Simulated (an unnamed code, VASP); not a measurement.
# BiB2Sb: VASP beside the unnamed code

POSCAR

```
BiB2Sb
1.0
    3.8675993111      0.0000000000      0.0000000000
    0.0000000000      3.8675993111      0.0000000000
    0.0000000000      0.0000000000      5.4697737657
Sb B Bi
1 2 1
Direct
    0.0000000000      0.0000000000      0.0000000000
    0.0000000000      0.5000000000      0.7618180394
    0.5000000000      0.0000000000      0.2381819606
    0.5000000000      0.5000000000      0.5000000000
```

Contents of INCAR.step1:

```
SYSTEM = BiB2Sb
PREC = Accurate
ENCUT = 520
ISMEAR = 0
SIGMA = 0.01
LREAL = .FALSE.
LASPH = .TRUE.
NELM = 80
NBANDS = 21
GGA = PE
ALGO = Normal
EDIFF = 1E-4
LWAVE = .TRUE.
LCHARG = .FALSE.
```

The input INCAR.step2:

```
SYSTEM = BiB2Sb
PREC = Accurate
ENCUT = 520
EDIFF = 1E-6
ISMEAR = 0
SIGMA = 0.01
LREAL = .FALSE.
LASPH = .TRUE.
NELM = 80
ALGO = Normal
ISIF = 2
LWAVE = .FALSE.
LCHARG = .FALSE.
METAGGA = R2SCAN
LMIXTAU = .TRUE.
NBANDS = 21
ISTART = 1
```

File KPOINTS:

```
Automatic mesh
0
G
  6 6 4
  0 0 0
```

Input for the unnamed code:

```yaml
crystal:
  lattice:
    - [3.8675993111, 0.0, 0.0]
    - [0.0, 3.8675993111, 0.0]
    - [0.0, 0.0, 5.4697737657]
  atoms:
    - { symbol: Sb, position: [0.0, 0.0, 0.0] }
    - { symbol: B, position: [0.0, 0.5, 0.7618180394] }
    - { symbol: Bi, position: [0.5, 0.5, 0.5] }
    - { symbol: B, position: [0.5, 0.0, 0.2381819606] }
kpoints:
  mp_grid: { grid: [6, 6, 4] }
hamiltonian:
  xc: r2scan
scf:
  occupations: { method: fixed }
  n_extra_bands: 5
output:
  forces: true
  stress: true
  eigenvalues: true
```

Alike in both runs: task single point; functional r2SCAN; k mesh 6 × 6 × 4; no spin polarisation.

|  | VASP | unnamed code |
| --- | --- | --- |
| version | VASP 6.6.1 | unnamed code |
| potentials or method | VASP PAW PBE potentials, release 64 (Sb, B, Bi_d) | plane waves, PAW |
| plane-wave cutoff (eV) | 520 | 500 |
| occupations | gaussian, width 0.01 eV | fixed |
| valence electrons in the cell | 26 | 36 |

|  | VASP | unnamed code | unnamed code less VASP |
| --- | --- | --- | --- |
| gap on the k mesh at the Fermi level (eV) | 0.58 | 0.58 | +0.002 |
| pressure (GPa) | -4.6 | -4.7 | -0.15 |
| rms of the force components (eV/Å) | 0.015 | 0.001 | -0.0142 |

VASP's potentials were made for PBE, not for r2SCAN. VASP's potentials hold 26 valence electrons a cell and the unnamed code's 36, so a difference there can come from the potentials and not from the codes.

Spin-orbit coupling is off throughout.

Cost of the runs:

- unnamed code: 7.1 s of wall time on 2 threads of an Arm Neoverse V1, started by `dft run input.yaml --threads 2 --pin off --max-ram 2764MiB --backend cpu --events-out ev --progress --plain --runs-dir out`.

Each run was timed once on a host shared with other jobs, which can slow it. A time includes anything else that the run computed. The unnamed code was a development build.
